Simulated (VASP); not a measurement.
# BaZrO3 (Pm-3m) in VASP: notebook

Aim: see how the results for BaZrO3 move with the level of theory and the settings. Levels: HSE06, r2SCAN, PBEsol, PBE. Tasks: single point.

Program: VASP 6.6.1. These are calculated values, not measurements. Logs are shortened: lines on timing, memory, paths and dates and some standing lists are left out, and cuts for length are marked.

**1. The cell of the first run**

The structure is cubic, space group Pm-3m (No. 221). Conventional cell: a = 4.191 Å, b = 4.191 Å, c = 4.191 Å, α = 90.00°, β = 90.00°, γ = 90.00°. Within 3.9 Å of Ba (site symmetry m-3m) lie 12 O at 2.96 Å and 8 Zr at 3.63 Å. Within 2.8 Å of Zr (site symmetry m-3m) lie 6 O at 2.10 Å. Within 2.8 Å of O (site symmetry 4/mmm) lie 2 Zr at 2.10 Å.

**2. Single point, HSE06**

POSCAR

```
BaZrO3
1.0
    4.1913400000      0.0000000000      0.0000000000
    0.0000000000      4.1913400000      0.0000000000
    0.0000000000      0.0000000000      4.1913400000
Ba Zr O
1 1 3
Direct
    0.0000000000      0.0000000000      0.0000000000
    0.5000000000      0.5000000000      0.5000000000
    0.5000000000      0.5000000000      0.0000000000
    0.5000000000      0.0000000000      0.5000000000
    0.0000000000      0.5000000000      0.5000000000
```

INCAR.step1

```
PREC = Accurate
ENCUT = 520
EDIFF = 1E-5
ISMEAR = 0
SIGMA = 0.01
LREAL = F
LASPH = T
NELM = 100
ALGO = Normal
ISIF = 2
LWAVE = T
GGA = PE
NBANDS = 28
```

INCAR.step2

```
PREC = Accurate
ENCUT = 520
EDIFF = 1E-7
ISMEAR = 0
SIGMA = 0.01
LREAL = F
LASPH = T
NELM = 100
ALGO = Normal
ISIF = 2
LWAVE = F
LCHARG = T
GGA = PE
LHFCALC = T
HFSCREEN = 0.2079
PRECFOCK = Fast
LELF = T
LVHAR = T
ISTART = 1
NBANDS = 28
```

KPOINTS

```
regular mesh
0
Gamma
  4 4 4
```

Potentials or basis: VASP PAW PBE potentials, release 64 (Ba_sv, Zr_sv, O).

On the command line:

```sh
cat potpaw_PBE.64/Ba_sv/POTCAR potpaw_PBE.64/Zr_sv/POTCAR potpaw_PBE.64/O/POTCAR > POTCAR
cp INCAR.step1 INCAR
mpirun -np 1 vasp_std > vasp.out
cp INCAR.step2 INCAR
mpirun -np 1 vasp_std > vasp.out
```

OUTCAR:

```text
PREC = Accurate
   ENCUT = 520
   EDIFF = 1E-7
   ISMEAR = 0
   LREAL = F
   LASPH = T
   NELM = 100
   ISIF = 2
   GGA = PE
   LHFCALC = T
   HFSCREEN = 0.2079
   PRECFOCK = Fast
   ISTART = 1

 ion  position               nearest neighbor table
   1  0.000  0.000  0.000-   3 2.96   4 2.96   5 2.96   4 2.96   5 2.96   3 2.96   5 2.96   5 2.96
                             3 2.96   4 2.96   4 2.96   3 2.96   2 3.63   2 3.63   2 3.63   2 3.63
   2  0.500  0.500  0.500-   3 2.10   4 2.10   5 2.10   3 2.10   4 2.10   5 2.10   1 3.63   1 3.63
                             1 3.63   1 3.63   1 3.63   1 3.63   1 3.63   1 3.63
   3  0.500  0.500  0.000-   2 2.10   2 2.10   1 2.96   1 2.96   1 2.96   1 2.96
   4  0.500  0.000  0.500-   2 2.10   2 2.10   1 2.96   1 2.96   1 2.96   1 2.96
   5  0.000  0.500  0.500-   2 2.10   2 2.10   1 2.96   1 2.96   1 2.96   1 2.96

  LATTYP: Found a simple cubic cell.
 ALAT       =     4.1913400000

  Lattice vectors:

 A1 = (   4.1913400000,   0.0000000000,   0.0000000000)
 A2 = (   0.0000000000,   4.1913400000,   0.0000000000)
 A3 = (   0.0000000000,   0.0000000000,   4.1913400000)

Analysis of symmetry for initial positions (statically):
=====================================================================
 Subroutine PRICEL returns:
 Original cell was already a primitive cell.

 Routine SETGRP: Setting up the symmetry group for a
 simple cubic supercell.

 Subroutine GETGRP returns: Found 48 space group operations
 (whereof 48 operations were pure point group operations)
 out of a pool of 48 trial point group operations.

The static configuration has the point symmetry O_h .

Analysis of symmetry for dynamics (positions and initial velocities):
=====================================================================
 Subroutine PRICEL returns:
 Original cell was already a primitive cell.

 Routine SETGRP: Setting up the symmetry group for a
 simple cubic supercell.

 Subroutine GETGRP returns: Found 48 space group operations
 (whereof 48 operations were pure point group operations)
 out of a pool of 48 trial point group operations.

The dynamic configuration has the point symmetry O_h .

 Subroutine INISYM returns: Found 48 space group operations
 (whereof 48 operations are pure point group operations),
 and found     1 'primitive' translations

----------------------------------------------------------------------------------------

                                     Primitive cell

  volume of cell :      73.6307

  direct lattice vectors                    reciprocal lattice vectors
     4.191340000  0.000000000  0.000000000     0.238587182  0.000000000  0.000000000
     0.000000000  4.191340000  0.000000000     0.000000000  0.238587182  0.000000000
     0.000000000  0.000000000  4.191340000     0.000000000  0.000000000  0.238587182

  length of vectors
     4.191340000  4.191340000  4.191340000     0.238587182  0.238587182  0.238587182

  position of ions in fractional coordinates (direct lattice)
     0.000000000  0.000000000  0.000000000
     0.500000000  0.500000000  0.500000000
     0.500000000  0.500000000  0.000000000
     0.500000000  0.000000000  0.500000000
     0.000000000  0.500000000  0.500000000

  ion indices of the primitive-cell ions
   primitive index   ion index
                 1           1
                 2           2
                 3           3
                 4           4
                 5           5

----------------------------------------------------------------------------------------

 KPOINTS: regular mesh

Automatic generation of k-mesh.
 Grid dimensions read from file:
 generate k-points for:    4    4    4

 Generating k-lattice:

  Cartesian coordinates                     Fractional coordinates (reciprocal lattice)
     0.059646796  0.000000000  0.000000000     0.250000000  0.000000000  0.000000000
     0.000000000  0.059646796  0.000000000     0.000000000  0.250000000  0.000000000
     0.000000000  0.000000000  0.059646796     0.000000000  0.000000000  0.250000000

  Length of vectors
     0.059646796  0.059646796  0.059646796

  Shift w.r.t. Gamma in fractional coordinates (k-lattice)
     0.000000000  0.000000000  0.000000000

 Subroutine IBZKPT returns following result:
 ===========================================

 Found     10 irreducible k-points:

 Following reciprocal coordinates:
            Coordinates               Weight
  0.000000  0.000000  0.000000      1.000000
  0.250000  0.000000  0.000000      6.000000
  0.500000  0.000000  0.000000      3.000000
  0.250000  0.250000  0.000000     12.000000
  0.500000  0.250000  0.000000     12.000000
  0.500000  0.500000  0.000000      3.000000
  0.250000  0.250000  0.250000      8.000000
  0.500000  0.250000  0.250000     12.000000
  0.500000  0.500000  0.250000      6.000000
  0.500000  0.500000  0.500000      1.000000
   k-points           NKPTS =     10   k-points in BZ     NKDIM =     64   number of bands    NBANDS=     28
   number of dos      NEDOS =    301   number of ions     NIONS =      5
   total plane-waves  NPLWV =  32768
   dimension x,y,z NGX =    32 NGY =   32 NGZ =   32
   dimension x,y,z NGXF=    64 NGYF=   64 NGZF=   64
   ions per type =               1   1   3
   NGX,Y,Z   is equivalent  to a cutoff of  12.69, 12.69, 12.69 a.u.
   NGXF,Y,Z  is equivalent  to a cutoff of  25.39, 25.39, 25.39 a.u.
 SYSTEM =  unknown system
   PREC   = accura    normal or accurate (medium, high low for compatibility)
   ISTART =      1    job   : 0-new  1-cont  2-samecut
   ICHARG =      0    charge: 1-file 2-atom 10-const
   ISPIN  =      1    spin polarized calculation?
   LNONCOLLINEAR =      F non collinear calculations
   LSORBIT =      F    spin-orbit coupling
   LASPH  =      T    aspherical Exc in radial PAW
   ENCUT  =  520.0 eV  38.22 Ry    6.18 a.u.   7.79  7.79  7.79*2*pi/ulx,y,z
   NELM   =    100;   NELMIN=  2; NELMDL=  0     # of ELM steps
   EDIFF  = 0.1E-06   stopping-criterion for ELM
   LREAL  =      F    real-space projection
   EDIFFG = 0.1E-05   stopping-criterion for IOM
   NSW    =      0    number of steps for IOM
   IBRION =     -1    ionic relax: 0-MD 1-quasi-New 2-CG
   NFREE  =      0    steps in history (QN), initial steepest desc. (CG)
   ISIF   =      2    stress and relaxation
   ISYM   =      3    0-nonsym 1-usesym 2-fastsym
   POTIM  = 0.5000    time-step for ionic-motion
   TEBEG  =    0.0;   TEEND  =   0.0 temperature during run
   PSTRESS=    0.0 pullay stress
   NELECT =      40.0000    total number of electrons
   NUPDOWN=      -1.0000    fix difference up-down
   EMIN   =  10.00;   EMAX   =-10.00  energy-range for DOS
   EFERMI =   0.00;   METHOD = LEGACY
   ISMEAR =     0;   SIGMA  =   0.01  broadening in eV -4-tet -1-fermi 0-gaus
   EFERMI_NEDOS =   21; number of points for ismear=-14 and -15
   IALGO  =     38    algorithm
   IMIX   =      1    mixing-type and parameters
     AMIX     =   0.40;   BMIX     =  1.00
     AMIX_MAG =   1.60;   BMIX_MAG =  1.00
  volume/ion in A,a.u.               =      14.73        99.38
  Fermi-wavevector in a.u.,A,eV,Ry     =   1.335802  2.524299 24.277770  1.784366
  Thomas-Fermi vector in A             =   2.464478
   LORBIT       =      0    0 simple, 1 ext, 2 COOP (PROOUT), +10 PAW based schemes
   GGA     = PE    functional components
   LHFCALC =     T    Hartree Fock is set to
   PRECFOCK=fast      Normal, Fast or Accurate (Low or Medium for compatibility)
   ENCUT4O =  -1.0   cutoff for four orbital integrals eV
   NKREDX  =     1    reduce k-point grid by
   NKREDY  =     1    reduce k-point grid by
   NKREDZ  =     1    reduce k-point grid by
   AEXX    =    0.2500 exact exchange contribution
   HFSCREEN=    0.2079 screening length (either q_TF or 0.3 A-1)
   HFSCREENC=   0.2079 screening length for correlation (either q_TF or 0.3 A-1)
   ENCUTFOCK=  -1.0 apply spherical cutoff to Coloumb kernel
   IVDW    =     0    specifies the selected vdW correction
   LEPSILON=     F    determine dielectric tensor
   LRPA    =     F    only Hartree local field effects (RPA)
 non-spin polarized calculation
 Gauss-broadening in eV      SIGMA  =   0.01
  energy-cutoff  :      520.00
  volume of cell :       73.63
 maximum number of plane-waves:      2000
 NGX is ok and might be reduce to    32
  NGX = 18; NGY = 18; NGZ = 18

 number of electron      40.0000000 magnetization

 Free energy of the ion-electron system (eV)
  ---------------------------------------------------
  ext. energy  EPLUGINS =         0.00000000
  ---------------------------------------------------
  free energy    TOTEN  =       -49.81038964 eV

  energy without entropy =      -49.81038964  energy(sigma->0) =      -49.81038964

 E-fermi :   2.9320     XC(G=0):  -8.8650

 val. band max:        2.7528074346   @ k =   0.5000   0.5000   0.5000
 cond. band min:       7.4204061889   @ k =   0.0000   0.0000   0.0000
 fundamental gap:      4.6675987543
 Fermi energy:         2.9319653766

 k-point     1 :       0.0000    0.0000    0.0000
  band No.  band energies     occupation
      1     -47.1396      2.00000
      2     -23.9250      2.00000
      3     -23.9250      2.00000
      4     -23.9250      2.00000
      5     -23.9243      2.00000
      6     -15.2141      2.00000
[... 20 lines left out ...]
     27      11.8462      0.00000
     28      11.8462      0.00000

 k-point     2 :       0.2500    0.0000    0.0000
  band No.  band energies     occupation
      1     -47.1376      2.00000
      2     -24.1933      2.00000
      3     -23.9198      2.00000
      4     -23.9198      2.00000
      5     -23.7751      2.00000
      6     -15.2639      2.00000
[... 20 lines left out ...]
     27      11.8489      0.00000
     28      12.3211      0.00000

 k-point     3 :       0.5000    0.0000    0.0000
  band No.  band energies     occupation
      1     -47.1357      2.00000
      2     -24.3560      2.00000
      3     -23.9145      2.00000
      4     -23.9145      2.00000
      5     -23.7219      2.00000
      6     -15.3796      2.00000
[... 20 lines left out ...]
     27      11.8342      0.00000
     28      13.0334      0.00000

 k-point     4 :       0.2500    0.2500    0.0000
  band No.  band energies     occupation
      1     -47.1357      2.00000
      2     -24.1838      2.00000
      3     -24.0777      2.00000
      4     -23.9146      2.00000
      5     -23.7528      2.00000
      6     -15.1455      2.00000
[... 20 lines left out ...]
     27      12.4791      0.00000
     28      12.7744      0.00000

 k-point     5 :       0.5000    0.2500    0.0000
  band No.  band energies     occupation
      1     -47.1337      2.00000
      2     -24.2953      2.00000
      3     -24.0733      2.00000
      4     -23.9095      2.00000
      5     -23.7620      2.00000
      6     -15.1532      2.00000
[... 20 lines left out ...]
     27      12.6517      0.00000
     28      12.9568      0.00000

 k-point     6 :       0.5000    0.5000    0.0000
  band No.  band energies     occupation
      1     -47.1318      2.00000
      2     -24.2217      2.00000
      3     -24.2217      2.00000
      4     -23.9045      2.00000
      5     -23.8150      2.00000
      6     -15.0592      2.00000
[... 20 lines left out ...]
     27      13.7501      0.00000
     28      13.7501      0.00000

 k-point     7 :       0.2500    0.2500    0.2500
  band No.  band energies     occupation
      1     -47.1337      2.00000
      2     -24.1556      2.00000
      3     -24.0718      2.00000
      4     -24.0718      2.00000
      5     -23.7546      2.00000
      6     -14.7075      2.00000
[... 20 lines left out ...]
     27      12.8668      0.00000
     28      12.8668      0.00000

 k-point     8 :       0.5000    0.2500    0.2500
  band No.  band energies     occupation
      1     -47.1318      2.00000
      2     -24.2570      2.00000
      3     -24.0689      2.00000
      4     -24.0658      2.00000
      5     -23.7767      2.00000
      6     -14.6595      2.00000
[... 20 lines left out ...]
     27      12.1045      0.00000
     28      13.2807      0.00000

 k-point     9 :       0.5000    0.5000    0.2500
  band No.  band energies     occupation
      1     -47.1298      2.00000
      2     -24.2150      2.00000
      3     -24.2150      2.00000
      4     -24.0615      2.00000
      5     -23.7948      2.00000
      6     -14.4854      2.00000
[... 20 lines left out ...]
     27      12.6407      0.00000
     28      13.9295      0.00000

 k-point    10 :       0.5000    0.5000    0.5000
  band No.  band energies     occupation
      1     -47.1279      2.00000
      2     -24.2083      2.00000
      3     -24.2083      2.00000
      4     -24.2083      2.00000
      5     -23.7745      2.00000
      6     -13.8628      2.00000
[... 20 lines left out ...]
     27      13.6571      0.00000
     28      13.6571      0.00000

------------------------ aborting loop because EDIFF is reached ----------------------------------------

  FORCE on cell =-STRESS in cart. coord.  units (eV):
  Direction    XX          YY          ZZ          XY          YZ          ZX
  --------------------------------------------------------------------------------------
  -------------------------------------------------------------------------------------
  Total        0.5291366      0.5291366      0.5291366     -0.0000000     -0.0000000     -0.0000000
  in kB       11.5138265     11.5138265     11.5138265     -0.0000000     -0.0000000     -0.0000000
  external PRESSURE =      11.5138265 kB  Pullay stress =       0.0000000 kB

 VOLUME and BASIS-vectors are now :
 -----------------------------------------------------------------------------
  energy-cutoff  :      520.00
  volume of cell :       73.63
      direct lattice vectors                 reciprocal lattice vectors
     4.191340000  0.000000000  0.000000000     0.238587182  0.000000000  0.000000000
     0.000000000  4.191340000  0.000000000     0.000000000  0.238587182  0.000000000
     0.000000000  0.000000000  4.191340000     0.000000000  0.000000000  0.238587182

 POSITION                                       TOTAL-FORCE (eV/Angst)
 -----------------------------------------------------------------------------------
      0.00000      0.00000      0.00000         0.000000      0.000000      0.000000
      2.09567      2.09567      2.09567         0.000000      0.000000      0.000000
      2.09567      2.09567      0.00000         0.000000      0.000000      0.000000
      2.09567      0.00000      2.09567         0.000000      0.000000      0.000000
      0.00000      2.09567      2.09567         0.000000      0.000000      0.000000
 -----------------------------------------------------------------------------------
    total drift:                               -0.000000     -0.000001      0.000001

  FREE ENERGIE OF THE ION-ELECTRON SYSTEM (eV)
  ---------------------------------------------------
  free  energy   TOTEN  =       -49.8103896359 eV

  energy  without entropy=      -49.8103896359  energy(sigma->0) =      -49.81038964
```

Run time: 22 min. Hardware: 1 thread of Intel Xeon Platinum 8259CL at 2.50GHz (Skylake/Cascade Lake), shared host; peak memory 0.3 GiB.

Results:

- Free energy: -49.8104 eV
- Pressure: 1.2 GPa
- Band gap on the k mesh: 4.67 eV (least direct gap 4.96 eV)

Levels at points of the mesh, in eV from the valence-band top:
| k point | band 18 | band 19 | band 20 | band 21 | band 22 | band 23 |
| --- | --- | --- | --- | --- | --- | --- |
| (0.00, 0.00, 0.00) | -0.29 | -0.29 | -0.29 | 4.67 | 4.67 | 4.67 |
| (0.50, 0.00, 0.00) | -1.76 | -0.57 | -0.57 | 5.15 | 7.40 | 7.40 |
| (0.50, 0.50, 0.00) | -1.00 | -0.97 | -0.08 | 7.35 | 7.35 | 8.13 |
| (0.50, 0.50, 0.50) | 0.00 | 0.00 | 0.00 | 7.53 | 7.53 | 7.53 |

Caveat: the PAW data sets were made with another functional, which shifts forces and pressure a little; spin-orbit coupling is left out, which moves the levels of the heavy elements. A k mesh can miss the band edges.

(Continued in part 2 of 2.)
